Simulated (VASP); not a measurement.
Here is a VASP 6.6.1 calculation.

Contents of INCAR:

```
SYSTEM = Cu3B
PREC = Accurate ; ENCUT = 820
EDIFF = 1E-6 ; ISMEAR = 0
SIGMA = 0.1 ; LREAL = .FALSE.
LASPH = .TRUE. ; NELM = 120
ALGO = Normal ; ISIF = 2
LWAVE = .FALSE. ; LCHARG = .FALSE.
GGA = PE ; NBANDS = 38
GGA_COMPAT = .FALSE.
```

The input KPOINTS:

```
Automatic mesh
0
G
  18 18 6
  0 0 0
```

POSCAR

```
Cu3B
1.0
    2.7069824585      0.0000000000      0.0000000000
   -1.3534912293      2.3443155767      0.0000000000
    0.0000000000      0.0000000000      7.3489574722
Cu B
3 1
Direct
    0.6666666667      0.3333333333      0.5000000000
    0.3333333333      0.6666666667      0.1991670289
    0.3333333333      0.6666666667      0.8008329711
    0.6666666667      0.3333333333      0.0000000000
```

Potentials or basis: VASP PAW PBE potentials, release 64 (Cu_sv_GW, B).

Launch:

```console
$ cat potpaw_PBE.64/Cu_sv_GW/POTCAR potpaw_PBE.64/B/POTCAR > POTCAR
$ mpirun -np 1 vasp_std > vasp.out
```

What does it give for the pressure?

-11.8 GPa.

Estimate the band gap on the k mesh.

zero (bands 30 and 31 overlap by 2.35 eV).

Forces on the atoms (eV/Å):
```
Cu   0.000  0.000  0.000
Cu   0.000  0.000  0.002
Cu   0.000  0.000 -0.002
B    0.000  0.000  0.000
```

Caveat: the cell stands under tension.

Timing: the PBE single point behind this (4 atoms in its input) took 14 min on one MPI rank of Intel Xeon Platinum 8375C (Ice Lake). The host was shared with other jobs, which can slow a run.
